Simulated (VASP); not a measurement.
System: WSe2, a slab with vacuum.

```xyz
3
Lattice="3.3144 0.0000 0.0000 -1.6572 2.8704 0.0000 0.0000 0.0000 31.2378" Properties=species:S:1:pos:R:3 pbc="T T T"
W     0.0000    1.9136    9.0000
Se    1.6572    0.9568   10.6609
Se    1.6572    0.9568    7.3391
```

Base run:

* Program: VASP 6.6.1
* Functional: r2SCAN
* Potentials or basis: VASP PAW PBE potentials, release 64 (W_sv, Se)
* Cutoff: 520 eV
* k mesh: 6 × 6 × 1
* Occupations: gaussian, width 0.01 eV
* Spin: no spin polarisation

Its results: band gap on the k mesh 1.64 eV; largest force 0.049 eV/Å.

Task: The run is repeated on the same cell with these changes: functional from r2SCAN to PBE; k mesh from 6 × 6 × 1 to 12 × 12 × 1. What comes out?

Result: Band gap on the k mesh 1.53 eV; largest force 0.387 eV/Å.

Several settings changed at once.

Caveats: spin-orbit coupling is left out, which moves the levels of the heavy elements; the PAW data sets were made with another functional, which shifts forces and pressure a little (at least some runs).

A k mesh can miss the band edges.

Wall time of the runs with 3 atoms in the input: PBE single point, 2.8 min; r2SCAN single point, 3.4 min. They ran on one MPI rank of Intel Xeon 6975P-C (Granite Rapids). Launch command: `mpirun -np 1 vasp_std > vasp.out`. The times give a sense of scale, and aren't a controlled comparison. The hosts were shared with other jobs.
